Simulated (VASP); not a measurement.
Runs of VASP 6.6.1 on Ni. The structure is that of space group Im-3m (No. 229), or close to it. The cells are those of the table. This isn't the form of Ni at room conditions, which is fcc.

| cell | smearing | gap on the mesh (eV) | pressure (GPa) | moment (μB) |
| --- | --- | --- | --- | --- |
| a = 2.426 Å, angles 109.5°, 1 atom | fermi-dirac 0.01 eV | none | -0.2 | 0.57 |
| a = 2.426 Å, angles 109.5°, 1 atom | methfessel-paxton 0.15 eV | none | -0.2 | 0.57 |
| a = 2.427 Å, angles 110.3, 110.3, 107.9°, 1 atom | fermi-dirac 0.08 eV | none | 0.0 | (b) |
| a = 2.459 Å, angles 110.5°, 1 atom | fermi-dirac 0.08 eV | none | 1.1 | 0.54 |
| a = 2.426 Å, angles 109.5°, 1 atom | fermi-dirac 0.08 eV | none | -0.1 | (a) |

Alike in all rows: task single point; level PBE; potentials or basis VASP PAW PBE potentials, release 64 (Ni); spin collinear, ferromagnetic start; k mesh 18 × 18 × 18; cutoff (eV) 520.

**Question.** Fill in the values left out.

**Answer.** (a) 0.55; (b) 0.56.

A gap of «none» marks levels without a gap at the run's occupations.

Run times: 5 timed runs behind this (PBE single point) needed 44 s to 2.4 min of wall time each (median 56 s), on one MPI rank of AMD EPYC 7R13 (Zen 3). Launch command: `mpirun -np 1 vasp_std > vasp.out`. The hosts were shared, so the times are rough.
